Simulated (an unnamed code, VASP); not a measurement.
One calculation of TaC, two programs

INCAR

```
PREC = Accurate ; ENCUT = 520
EDIFF = 1E-8 ; ISMEAR = -1
SIGMA = 0.08 ; LREAL = F
LASPH = T ; NELM = 120
ALGO = Normal ; ISIF = 2
LWAVE = F ; LCHARG = F
GGA = PS ; LEFG = T
NBANDS = 14 ; GGA_COMPAT = F
```

KPOINTS

```
Automatic mesh
0
Gamma
  13 13 13
```

Contents of POSCAR:

```
TaC
1.0
   -0.0222700000      2.2158650000      2.2158650000
    2.2158650000     -0.0222700000      2.2158650000
    2.2158650000      2.2158650000     -0.0222700000
Ta C
1 1
Direct
    0.0000000000      0.0000000000      0.0000000000
    0.5000000000      0.5000000000      0.5000000000
```

Input for the unnamed code:

```yaml
crystal:
  lattice:
    - [-0.02227, 2.215865, 2.215865]
    - [2.215865, -0.02227, 2.215865]
    - [2.215865, 2.215865, -0.02227]
  atoms:
    - { symbol: Ta, position: [0.0, 0.0, 0.0] }
    - { symbol: C, position: [0.5, 0.5, 0.5] }
kpoints:
  mp_grid: { grid: [13, 13, 13] }
scf:
  occupations: { method: fermi_dirac, width: 0.08 }
hamiltonian:
  xc: pbesol
  pseudopotentials: { kind: all_electron, datasets: crystal }
output:
  forces: true
  stress: true
  eigenvalues: true
  efg: { contact_densities: true }
```

Change from the starting cell: equal xy, yz and zx shear strains of -1 %.

Alike in both runs: task electric field gradients; functional PBEsol; k mesh 13 × 13 × 13; occupations fermi-dirac, width 0.08 eV; no spin polarisation.

```csv
,VASP,unnamed code
version,VASP 6.6.1,unnamed code
potentials or method,"VASP PAW PBE potentials, release 64 (Ta_pv, C), cutoff 520 eV","all-electron PAW with datasets made for the crystal, scalar-relativistic"
```

The unnamed code gave:

| Quantity | Value |
| --- | --- |
| pressure (GPa) | -3.3 |
| traceless stress, the component that is largest in VASP (GPa) | 1.87 |
| size of Vzz on the site where it differs most (V/Å²) | 4.4 |

**Question.** Estimate VASP's values.

**Answer.** Pressure (GPa): -2.4; traceless stress, the component that is largest in VASP (GPa): 1.86; size of Vzz on the site where it differs most (V/Å²): 4.1.

VASP's potentials were made for PBE, not for PBEsol. The unnamed code ran all-electron here, and VASP with PAW potentials.

Neither program's run includes spin-orbit coupling.

Cost of the runs:

- unnamed code: 26 s of wall time on 1 thread of an Arm Neoverse V2, started by `dft run input.yaml --threads 1 --pin off --max-ram 3072MiB --backend cpu --events-out ev --progress --plain --runs-dir out`.

Each run was timed once on a shared host, so it is rough. A time includes anything else that the run computed. The unnamed code was a development build. These times show the scale of the cost.
